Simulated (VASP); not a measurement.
# P (R-3m) in VASP: further runs

The runs below take P through single point, relaxation of cell and atoms, with PBEsol.

All numbers are computed with VASP 6.6.1; they aren't measurements. Logs are shortened: lines on timing, memory, paths and dates and some standing lists are left out, and cuts for length are marked.

## 1. The cell of the first run

Symmetry: R-3m, No. 166, trigonal system. The conventional cell has a = 3.618 Å, b = 3.618 Å, c = 7.007 Å, α = 90.00°, β = 90.00°, γ = 120.00°. P (site symmetry -3m) has 12 P at 3.13 to 3.62 Å within 4.1 Å.

## 2. Single point, PBEsol

Contents of INCAR:

```
SYSTEM = P
PREC = Accurate ; ENCUT = 500
EDIFF = 1E-6 ; ISMEAR = 0
SIGMA = 0.1 ; LREAL = .False.
LASPH = .True. ; NELM = 120
ALGO = Normal ; ISIF = 2
LWAVE = .False. ; LCHARG = .True.
GGA = PS ; LELF = .True.
LVHAR = .True. ; NBANDS = 8
GGA_COMPAT = .False.
```

Contents of KPOINTS:

```
regular mesh
0
Gamma
  6 6 6
  0 0 0
```

Contents of POSCAR:

```
P
1.0
    1.8088002694      1.0443113225      2.3357564962
   -1.8088002694      1.0443113225      2.3357564962
    0.0000000000     -2.0886226449      2.3357564962
P
1
Direct
    0.0000000000      0.0000000000      0.0000000000
```

Potentials or basis: VASP PAW PBE potentials, release 64 (P).

Launch:

```
cat potpaw_PBE.64/P/POTCAR > POTCAR
mpirun -np 1 vasp_std > vasp.out
```

OUTCAR:

```text
SYSTEM = P
   PREC = Accurate
   ENCUT = 500
   EDIFF = 1E-6
   ISMEAR = 0
   LREAL = .False.
   LASPH = .True.
   NELM = 120
   ISIF = 2
   GGA = PS

 ion  position               nearest neighbor table
   1  0.000  0.000  0.000-

  LATTYP: Found a trigonal (rhomboedric) cell.
 ALAT       =     3.1333852241
 COS(alpha) =     0.3335253405

  Lattice vectors:

 A1 = (   1.8088002694,   1.0443113225,   2.3357564962)
 A2 = (  -1.8088002694,   1.0443113225,   2.3357564962)
 A3 = (   0.0000000000,  -2.0886226449,   2.3357564962)

Analysis of symmetry for initial positions (statically):
=====================================================================
 Subroutine PRICEL returns:
 Original cell was already a primitive cell.

 Routine SETGRP: Setting up the symmetry group for a
 trigonal (rhombohedral) supercell.

 Subroutine GETGRP returns: Found 12 space group operations
 (whereof 12 operations were pure point group operations)
 out of a pool of 12 trial point group operations.

The static configuration has the point symmetry D_3d.

Analysis of symmetry for dynamics (positions and initial velocities):
=====================================================================
 Subroutine PRICEL returns:
 Original cell was already a primitive cell.

 Routine SETGRP: Setting up the symmetry group for a
 trigonal (rhombohedral) supercell.

 Subroutine GETGRP returns: Found 12 space group operations
 (whereof 12 operations were pure point group operations)
 out of a pool of 12 trial point group operations.

The dynamic configuration has the point symmetry D_3d.

 Subroutine INISYM returns: Found 12 space group operations
 (whereof 12 operations are pure point group operations),
 and found     1 'primitive' translations

----------------------------------------------------------------------------------------

                                     Primitive cell

  volume of cell :      26.4728

  direct lattice vectors                    reciprocal lattice vectors
     1.808800269  1.044311323  2.335756496     0.276426319  0.159594810  0.142708940
    -1.808800269  1.044311323  2.335756496    -0.276426319  0.159594810  0.142708940
     0.000000000 -2.088622645  2.335756496     0.000000000 -0.319189619  0.142708940

[... 79 lines left out ...]
   ENCUT  =  500.0 eV  36.75 Ry    6.06 a.u.   5.71  5.71  5.71*2*pi/ulx,y,z
   NELM   =    120;   NELMIN=  2; NELMDL= -5     # of ELM steps
   EDIFF  = 0.1E-05   stopping-criterion for ELM
   LREAL  =      F    real-space projection
   EDIFFG = 0.1E-04   stopping-criterion for IOM
   NSW    =      0    number of steps for IOM
   IBRION =     -1    ionic relax: 0-MD 1-quasi-New 2-CG
   NFREE  =      0    steps in history (QN), initial steepest desc. (CG)
   ISIF   =      2    stress and relaxation
   ISYM   =      2    0-nonsym 1-usesym 2-fastsym
   POTIM  = 0.5000    time-step for ionic-motion
   TEBEG  =    0.0;   TEEND  =   0.0 temperature during run
   PSTRESS=    0.0 pullay stress
   NELECT =       5.0000    total number of electrons
   NUPDOWN=      -1.0000    fix difference up-down
   EMIN   =  10.00;   EMAX   =-10.00  energy-range for DOS
   EFERMI =   0.00;   METHOD = LEGACY
   ISMEAR =     0;   SIGMA  =   0.10  broadening in eV -4-tet -1-fermi 0-gaus
   EFERMI_NEDOS =   21; number of points for ismear=-14 and -15
   IALGO  =     38    algorithm
   IMIX   =      4    mixing-type and parameters
     AMIX     =   0.40;   BMIX     =  1.00
     AMIX_MAG =   1.60;   BMIX_MAG =  1.00
  volume/ion in A,a.u.               =      26.47       178.65
  Fermi-wavevector in a.u.,A,eV,Ry     =   0.939287  1.774995 12.003880  0.882260
  Thomas-Fermi vector in A             =   2.066584
   LORBIT       =      0    0 simple, 1 ext, 2 COOP (PROOUT), +10 PAW based schemes
   GGA     = PS    functional components
   LHFCALC =     F    Hartree Fock is set to
   AEXX    =    0.0000 exact exchange contribution
   IVDW    =     0    specifies the selected vdW correction
   LEPSILON=     F    determine dielectric tensor
   LRPA    =     F    only Hartree local field effects (RPA)
 non-spin polarized calculation
 Gauss-broadening in eV      SIGMA  =   0.10
  energy-cutoff  :      500.00
  volume of cell :       26.47
 maximum number of plane-waves:       686
   NGX = 11   NGY = 11   NGZ = 11

 number of electron       5.0000000 magnetization

 Free energy of the ion-electron system (eV)
  ---------------------------------------------------
  ext. energy  EPLUGINS =         0.00000000
  ---------------------------------------------------
  free energy    TOTEN  =        -3.97473001 eV

  energy without entropy =       -3.97224103  energy(sigma->0) =       -3.97348552

 E-fermi :   2.7312     XC(G=0):  -9.0528

 val. band max:        2.6812014251   @ k =  -0.1667   0.5000   0.1667
 cond. band min:       2.7805529743   @ k =   0.5000   0.5000   0.3333
 fundamental gap:      0.0993515492
 Fermi energy:         2.7311728048

 k-point     1 :       0.0000    0.0000    0.0000
  band No.  band energies     occupation
      1      -8.7869      2.00000
      2       5.2311      0.00000
      3       5.2311      0.00000
      4       6.5207      0.00000
      5      11.6790      0.00000
      6      11.6790      0.00000
      7      11.7705      0.00000
      8      17.4789      0.00000
[... 243 lines left out ...]
 k-point    24 :      -0.3333    0.5000    0.1667
  band No.  band energies     occupation
      1      -5.2810      2.00000
      2      -0.0393      2.00000
      3       1.5545      2.00000
      4       2.9965      0.00018
      5       9.2965      0.00000
      6      12.4760      0.00000
      7      15.0733      0.00000
      8      17.8978      0.00000

 [... further k-points ...]

------------------------ aborting loop because EDIFF is reached ----------------------------------------

  FORCE on cell =-STRESS in cart. coord.  units (eV):
  Direction    XX          YY          ZZ          XY          YZ          ZX
  --------------------------------------------------------------------------------------
  -------------------------------------------------------------------------------------
  Total       -2.4130109     -2.4130109     -4.3881831      0.0000000     -0.0000000     -0.0000000
  in kB     -146.0395352   -146.0395352   -265.5803280      0.0000000     -0.0000000     -0.0000000
  external PRESSURE =    -185.8864661 kB  Pullay stress =       0.0000000 kB

 VOLUME and BASIS-vectors are now :
 -----------------------------------------------------------------------------
  energy-cutoff  :      500.00
  volume of cell :       26.47
      direct lattice vectors                 reciprocal lattice vectors
     1.808800269  1.044311323  2.335756496     0.276426319  0.159594810  0.142708940
    -1.808800269  1.044311323  2.335756496    -0.276426319  0.159594810  0.142708940
     0.000000000 -2.088622645  2.335756496     0.000000000 -0.319189619  0.142708940

 POSITION                                       TOTAL-FORCE (eV/Angst)
 -----------------------------------------------------------------------------------
      0.00000      0.00000      0.00000         0.000000      0.000000      0.000000
 -----------------------------------------------------------------------------------
    total drift:                                0.000000      0.000000      0.000000

  FREE ENERGIE OF THE ION-ELECTRON SYSTEM (eV)
  ---------------------------------------------------
  free  energy   TOTEN  =        -3.9747300120 eV

  energy  without entropy=       -3.9722410312  energy(sigma->0) =       -3.97348552
```

stdout:

```text
POSCAR found type information on POSCAR P
 POSCAR found :  1 types and       1 ions
 scaLAPACK will be used
 -----------------------------------------------------------------------------
|                                                                             |
|                                                                             |
|     You enforced a specific xc type in the INCAR file but a different       |
|     I HOPE YOU KNOW WHAT YOU ARE DOING!                                     |
|                                                                             |
 -----------------------------------------------------------------------------

 LDA part: xc-table for (Slater+PW92), standard interpolation
 POSCAR, INCAR and KPOINTS ok, starting setup
 FFT: planning ... GRIDC
 FFT: planning ... GRID_SOFT
 FFT: planning ... GRID
 WAVECAR not read
 entering main loop
```

Run time: 10 s. Hardware: 1 thread of AMD EPYC 7R43 (Zen 3), shared host; peak memory 0.09 GiB.

Results:

```yaml
Free_energy: -3.9747 eV
Pressure: -18.6 GPa
Band_gap_on_the_k_mesh: zero (an odd number of electrons rules out a gap without spin polarisation)
```

Stress tensor (GPa, compression positive):
```
-14.60   0.00   0.00
  0.00 -14.60   0.00
  0.00   0.00 -26.56
```

Levels at points of the mesh, in eV from the Fermi level:
```csv
k point,band 1,band 2,band 3,band 4,band 5,band 6
"(0.00, 0.00, 0.00)",-11.52,2.50,2.50,3.79,8.95,8.95
"(0.50, 0.00, 0.00)",-9.41,-4.13,2.52,3.11,8.67,8.93
"(0.50, 0.50, 0.00)",-8.02,-3.36,-0.78,2.11,4.62,7.26
"(0.50, 0.50, 0.50)",-7.55,-3.54,0.78,0.78,6.02,8.46
```

Caveat: the k points lie up to 0.37 Å⁻¹ apart, too coarse for converged energies and pressures of a metal; the PAW data sets were made with another functional, which shifts forces and pressure a little.

(Part 1 of 2 ends here.)
